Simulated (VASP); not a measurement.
# Tl2BiN3 (P-3m1) in VASP: single point with r2SCAN+rVV10

Aim: the single point of Tl2BiN3 with r2SCAN+rVV10.

Program: VASP 6.6.1. These are calculated values, not measurements. Logs are shortened: lines on timing, memory, paths and dates and some standing lists are left out, and cuts for length are marked.

### Step 1. The cell of the first run

It takes space group P-3m1 (No. 164, trigonal). The conventional cell has a = 3.508 Å, b = 3.508 Å, c = 8.531 Å, α = 90.00°, β = 90.00°, γ = 120.00°. Tl (site symmetry 3m) has 6 N at 2.45 to 2.49 Å within 3.2 Å. Bi (site symmetry -3m) has 6 N at 2.48 Å within 3.3 Å. N (site symmetry 3m) has 3 Bi at 2.48 Å and 3 Tl at 2.49 Å within 3.3 Å. Within 3.2 Å of N (site symmetry -3m) lie 6 Tl at 2.45 Å.

### Step 2. Single point, r2SCAN+rVV10

Input file POSCAR:

```
Tl2BiN3
1.0
    3.5075808161      0.0000000000      0.0000000000
   -1.7537904080      3.0376540925      0.0000000000
    0.0000000000      0.0000000000      8.5307020981
Tl Bi N
2 1 3
Direct
    0.3333333333      0.6666666667      0.8383960717
    0.6666666667      0.3333333333      0.1616039283
    0.0000000000      0.0000000000      0.5000000000
    0.3333333333      0.6666666667      0.3316926165
    0.6666666667      0.3333333333      0.6683073835
    0.0000000000      0.0000000000      0.0000000000
```

Input file INCAR.step1:

```
  PREC = Accurate
  ENCUT = 520
  ISMEAR = -1
  SIGMA = 0.03
  LREAL = F
  LASPH = T
  NELM = 100
  NBANDS = 37
  GGA = PE
  ALGO = Normal
  EDIFF = 1E-4
  LWAVE = T
  LCHARG = F
```

Input file INCAR.step2:

```
  PREC = Accurate
  ENCUT = 520
  EDIFF = 1E-7
  ISMEAR = -1
  SIGMA = 0.03
  LREAL = F
  LASPH = T
  NELM = 100
  ALGO = Normal
  ISIF = 2
  LWAVE = F
  LCHARG = F
  METAGGA = R2SCAN
  LMIXTAU = T
  LUSE_VDW = T
  IVDW_NL = 2
  BPARAM = 11.95
  CPARAM = 0.0093
  NBANDS = 37
  ISTART = 1
```

Input file KPOINTS:

```
Automatic mesh
0
Gamma
  12 12 4
```

Potentials or basis: VASP PAW PBE potentials, release 64 (Tl_d, Bi_d, N).

Launch:

```bash
$ cat potpaw_PBE.64/Tl_d/POTCAR potpaw_PBE.64/Bi_d/POTCAR potpaw_PBE.64/N/POTCAR > POTCAR
$ cp INCAR.step1 INCAR
$ mpirun -np 1 vasp_std > vasp.out
$ cp INCAR.step2 INCAR
$ mpirun -np 1 vasp_std > vasp.out
```

OUTCAR:

```text
PREC = Accurate
   ENCUT = 520
   EDIFF = 1E-7
   ISMEAR = -1
   LREAL = F
   LASPH = T
   NELM = 100
   ISIF = 2
   METAGGA = R2SCAN
   IVDW_NL = 2
   BPARAM = 11.95
   ISTART = 1

 ion  position               nearest neighbor table
   1  0.333  0.667  0.838-   6 2.45   6 2.45   6 2.45   5 2.49   5 2.49   5 2.49   2 3.42   2 3.42
                             2 3.42   3 3.53   3 3.53   3 3.53
   2  0.667  0.333  0.162-   6 2.45   6 2.45   6 2.45   4 2.49   4 2.49   4 2.49   1 3.42   1 3.42
                             1 3.42   3 3.53   3 3.53   3 3.53
   3  0.000  0.000  0.500-   4 2.48   5 2.48   4 2.48   5 2.48   5 2.48   4 2.48   1 3.53   2 3.53
                             1 3.53   2 3.53   1 3.53   2 3.53
   4  0.333  0.667  0.332-   3 2.48   3 2.48   3 2.48   2 2.49   2 2.49   2 2.49
   5  0.667  0.333  0.668-   3 2.48   3 2.48   3 2.48   1 2.49   1 2.49   1 2.49
   6  0.000  0.000  0.000-   1 2.45   2 2.45   1 2.45   2 2.45   2 2.45   1 2.45

  LATTYP: Found a hexagonal cell.
 ALAT       =     3.5075808161
 C/A-ratio  =     2.4320757084

  Lattice vectors:

 A1 = (   3.5075808161,   0.0000000000,   0.0000000000)
 A2 = (  -1.7537904080,   3.0376540925,   0.0000000000)
 A3 = (   0.0000000000,   0.0000000000,   8.5307020981)

Analysis of symmetry for initial positions (statically):
=====================================================================
 Subroutine PRICEL returns:
 Original cell was already a primitive cell.

 Routine SETGRP: Setting up the symmetry group for a
 hexagonal supercell.

 Subroutine GETGRP returns: Found 12 space group operations
 (whereof 12 operations were pure point group operations)
 out of a pool of 24 trial point group operations.

The static configuration has the point symmetry D_3d.

Analysis of symmetry for dynamics (positions and initial velocities):
=====================================================================
 Subroutine PRICEL returns:
 Original cell was already a primitive cell.

 Routine SETGRP: Setting up the symmetry group for a
 hexagonal supercell.

 Subroutine GETGRP returns: Found 12 space group operations
 (whereof 12 operations were pure point group operations)
 out of a pool of 24 trial point group operations.

The dynamic configuration has the point symmetry D_3d.

 Subroutine INISYM returns: Found 12 space group operations
 (whereof 12 operations are pure point group operations),
 and found     1 'primitive' translations

----------------------------------------------------------------------------------------

                                     Primitive cell

  volume of cell :      90.8931

  direct lattice vectors                    reciprocal lattice vectors
     3.507580816  0.000000000  0.000000000     0.285096781  0.164600703  0.000000000
    -1.753790408  3.037654092  0.000000000     0.000000000  0.329201407  0.000000000
     0.000000000  0.000000000  8.530702098     0.000000000  0.000000000  0.117223646

  length of vectors
     3.507580816  3.507580816  8.530702098     0.329201407  0.329201407  0.117223646

  position of ions in fractional coordinates (direct lattice)
     0.333333333  0.666666667  0.838396072
     0.666666667  0.333333333  0.161603928
     0.000000000  0.000000000  0.500000000
     0.333333333  0.666666667  0.331692616
     0.666666667  0.333333333  0.668307384
     0.000000000  0.000000000  0.000000000

  ion indices of the primitive-cell ions
   primitive index   ion index
                 1           1
                 2           2
                 3           3
                 4           4
                 5           5
                 6           6

----------------------------------------------------------------------------------------

 KPOINTS: Automatic mesh

Automatic generation of k-mesh.
 Grid dimensions read from file:
 generate k-points for:   12   12    4

 Generating k-lattice:

  Cartesian coordinates                     Fractional coordinates (reciprocal lattice)
     0.023758065  0.013716725  0.000000000     0.083333333  0.000000000  0.000000000
     0.000000000  0.027433451  0.000000000     0.000000000  0.083333333  0.000000000
     0.000000000  0.000000000  0.029305911     0.000000000  0.000000000  0.250000000

  Length of vectors
     0.027433451  0.027433451  0.029305911

  Shift w.r.t. Gamma in fractional coordinates (k-lattice)
     0.000000000  0.000000000  0.000000000

 Subroutine IBZKPT returns following result:
 ===========================================

 Found     69 irreducible k-points:

 Following reciprocal coordinates:
            Coordinates               Weight
  0.000000  0.000000  0.000000      1.000000
  0.083333 -0.000000  0.000000      6.000000
  0.166667 -0.000000  0.000000      6.000000
  0.250000  0.000000  0.000000      6.000000
  0.333333  0.000000  0.000000      6.000000
  0.416667 -0.000000  0.000000      6.000000
[... 16 lines left out ...]
  0.166667 -0.000000  0.250000      6.000000
  0.000000  0.166667  0.250000      6.000000
 [... further k-points ...]
   k-points           NKPTS =     69   k-points in BZ     NKDIM =     69   number of bands    NBANDS=     37
   number of dos      NEDOS =    301   number of ions     NIONS =      6
   total plane-waves  NPLWV =  50176
   dimension x,y,z NGX =    28 NGY =   28 NGZ =   64
   dimension x,y,z NGXF=    56 NGYF=   56 NGZF=  128
   ions per type =               2   1   3
   NGX,Y,Z   is equivalent  to a cutoff of  13.27, 13.27, 12.47 a.u.
   NGXF,Y,Z  is equivalent  to a cutoff of  26.54, 26.54, 24.94 a.u.
 SYSTEM =  unknown system
   PREC   = accura    normal or accurate (medium, high low for compatibility)
   ISTART =      1    job   : 0-new  1-cont  2-samecut
   ICHARG =      0    charge: 1-file 2-atom 10-const
   ISPIN  =      1    spin polarized calculation?
   LNONCOLLINEAR =      F non collinear calculations
   LSORBIT =      F    spin-orbit coupling
   LASPH  =      T    aspherical Exc in radial PAW
   ENCUT  =  520.0 eV  38.22 Ry    6.18 a.u.   6.52  6.52 15.86*2*pi/ulx,y,z
   NELM   =    100;   NELMIN=  2; NELMDL=  0     # of ELM steps
   EDIFF  = 0.1E-06   stopping-criterion for ELM
   LREAL  =      F    real-space projection
   EDIFFG = 0.1E-05   stopping-criterion for IOM
   NSW    =      0    number of steps for IOM
   IBRION =     -1    ionic relax: 0-MD 1-quasi-New 2-CG
   NFREE  =      0    steps in history (QN), initial steepest desc. (CG)
   ISIF   =      2    stress and relaxation
   ISYM   =      2    0-nonsym 1-usesym 2-fastsym
   POTIM  = 0.5000    time-step for ionic-motion
   TEBEG  =    0.0;   TEEND  =   0.0 temperature during run
   PSTRESS=    0.0 pullay stress
   NELECT =      56.0000    total number of electrons
   NUPDOWN=      -1.0000    fix difference up-down
   EMIN   =  10.00;   EMAX   =-10.00  energy-range for DOS
   EFERMI =   0.00;   METHOD = LEGACY
   ISMEAR =    -1;   SIGMA  =   0.03  broadening in eV -4-tet -1-fermi 0-gaus
   EFERMI_NEDOS =   21; number of points for ismear=-14 and -15
   IALGO  =     38    algorithm
   IMIX   =      4    mixing-type and parameters
     AMIX     =   0.40;   BMIX     =  1.00
     AMIX_MAG =   1.60;   BMIX_MAG =  1.00
  volume/ion in A,a.u.               =      15.15       102.23
  Fermi-wavevector in a.u.,A,eV,Ry     =   1.393030  2.632446 26.402562  1.940534
  Thomas-Fermi vector in A             =   2.516716
   LORBIT       =      0    0 simple, 1 ext, 2 COOP (PROOUT), +10 PAW based schemes
   METAGGA = R2SCAN    functional components
   LHFCALC =     F    Hartree Fock is set to
   AEXX    =    0.0000 exact exchange contribution
   IVDW_NL    =     2    kernel type
   BPARAM     =11.9500
   IVDW    =     0    specifies the selected vdW correction
   LEPSILON=     F    determine dielectric tensor
   LRPA    =     F    only Hartree local field effects (RPA)
 non-spin polarized calculation
  energy-cutoff  :      520.00
  volume of cell :       90.89
 maximum number of plane-waves:      2515
 NGX is ok and might be reduce to    28

 number of electron      55.9999999 magnetization

 Free energy of the ion-electron system (eV)
  ---------------------------------------------------
  ext. energy  EPLUGINS =         0.00000000
  ---------------------------------------------------
  free energy    TOTEN  =      -185.32537474 eV

  energy without entropy =     -185.32169792  energy(sigma->0) =     -185.32353633

 E-fermi :   8.4573     XC(G=0): -12.4135

 val. band max:        8.4289594660   @ k =   0.5000   0.0000   0.2500
 cond. band min:       8.4658098228   @ k =   0.1667   0.1667   0.5000
 fundamental gap:      0.0368503568
 Fermi energy:         8.4572631707

 k-point     1 :       0.0000    0.0000    0.0000
  band No.  band energies     occupation
      1     -15.4543      2.00000
      2     -15.4449      2.00000
      3     -15.4449      2.00000
      4     -15.3422      2.00000
      5     -15.3422      2.00000
      6      -8.7831      2.00000
[... 29 lines left out ...]
     36      16.7479      0.00000
     37      18.7907      0.00000

 k-point     2 :       0.0833   -0.0000    0.0000
  band No.  band energies     occupation
      1     -15.4525      2.00000
      2     -15.4436      2.00000
      3     -15.4348      2.00000
      4     -15.3516      2.00000
      5     -15.3438      2.00000
      6      -8.6923      2.00000
[... 29 lines left out ...]
     36      16.8798      0.00000
     37      18.1615      0.00000

 k-point     3 :       0.1667   -0.0000    0.0000
  band No.  band energies     occupation
      1     -15.4650      2.00000
      2     -15.4237      2.00000
      3     -15.4071      2.00000
      4     -15.3762      2.00000
      5     -15.3480      2.00000
      6      -8.4257      2.00000
[... 29 lines left out ...]
     36      16.6625      0.00000
     37      17.2116      0.00000

 k-point     4 :       0.2500    0.0000    0.0000
  band No.  band energies     occupation
      1     -15.4863      2.00000
      2     -15.4088      2.00000
      3     -15.3933      2.00000
      4     -15.3700      2.00000
      5     -15.3528      2.00000
      6      -8.0054      2.00000
[... 29 lines left out ...]
     36      15.6127      0.00000
     37      16.4407      0.00000
[... 683 lines left out ...]
      1     -15.4525      2.00000
      2     -15.4436      2.00000
      3     -15.4348      2.00000
      4     -15.3516      2.00000
      5     -15.3437      2.00000
      6      -8.6506      2.00000
[... 29 lines left out ...]
     36      17.2039      0.00000
     37      17.5161      0.00000

 k-point    23 :       0.1667   -0.0000    0.2500
  band No.  band energies     occupation
      1     -15.4650      2.00000
      2     -15.4237      2.00000
      3     -15.4071      2.00000
      4     -15.3762      2.00000
      5     -15.3480      2.00000
      6      -8.3934      2.00000
[... 29 lines left out ...]
     36      16.4048      0.00000
     37      17.1974      0.00000

 k-point    24 :       0.0000    0.1667    0.2500
  band No.  band energies     occupation
      1     -15.4650      2.00000
      2     -15.4237      2.00000
      3     -15.4071      2.00000
      4     -15.3762      2.00000
      5     -15.3480      2.00000
      6      -8.3884      2.00000
[... 29 lines left out ...]
     36      16.1874      0.00000
     37      17.3935      0.00000

 [... further k-points ...]

------------------------ aborting loop because EDIFF is reached ----------------------------------------

  FORCE on cell =-STRESS in cart. coord.  units (eV):
  Direction    XX          YY          ZZ          XY          YZ          ZX
  --------------------------------------------------------------------------------------
  -------------------------------------------------------------------------------------
  Total        0.3665269      0.3665269      0.3666358      0.0000000      0.0000000      0.0000000
  in kB        6.4607896      6.4607896      6.4627106      0.0000000      0.0000000      0.0000000
  external PRESSURE =       6.4614300 kB  Pullay stress =       0.0000000 kB

 VOLUME and BASIS-vectors are now :
 -----------------------------------------------------------------------------
  energy-cutoff  :      520.00
  volume of cell :       90.89
      direct lattice vectors                 reciprocal lattice vectors
     3.507580816  0.000000000  0.000000000     0.285096781  0.164600703  0.000000000
    -1.753790408  3.037654092  0.000000000     0.000000000  0.329201407  0.000000000
     0.000000000  0.000000000  8.530702098     0.000000000  0.000000000  0.117223646

 POSITION                                       TOTAL-FORCE (eV/Angst)
 -----------------------------------------------------------------------------------
     -0.00000      2.02510      7.15211        -0.000000      0.000000     -0.001687
      1.75379      1.01255      1.37859        -0.000000     -0.000000      0.001687
      0.00000      0.00000      4.26535         0.000000      0.000000      0.000000
     -0.00000      2.02510      2.82957         0.000000     -0.000000     -0.004773
      1.75379      1.01255      5.70113        -0.000000      0.000000      0.004773
      0.00000      0.00000      0.00000         0.000000      0.000000      0.000000
 -----------------------------------------------------------------------------------
    total drift:                                0.000000      0.000000      0.000000

  FREE ENERGIE OF THE ION-ELECTRON SYSTEM (eV)
  ---------------------------------------------------
  free  energy   TOTEN  =      -185.3253747362 eV

  energy  without entropy=     -185.3216979192  energy(sigma->0) =     -185.32353633
```

Run time: 17 min. Hardware: 1 thread of Intel Xeon 8481C, shared host; peak memory 0.56 GiB.

Results:

```yaml
Free_energy: -185.3254 eV
Pressure: 0.6 GPa
Largest_force: 0.005 eV/Å
Band_gap_on_the_k_mesh: zero (bands 28 and 29 overlap by 1.16 eV)
```

Forces in eV/Å, atoms in the order of the input:
```
Tl   0.000  0.000 -0.002
Tl   0.000  0.000  0.002
Bi   0.000  0.000  0.000
N    0.000  0.000 -0.005
N    0.000  0.000  0.005
N    0.000  0.000  0.000
```

Caveat: the PAW data sets were made with another functional, which shifts forces and pressure a little; spin-orbit coupling is left out, which moves the levels of the heavy elements.

The gap in the log of VASP goes by the Fermi energy; the results here count the filled bands.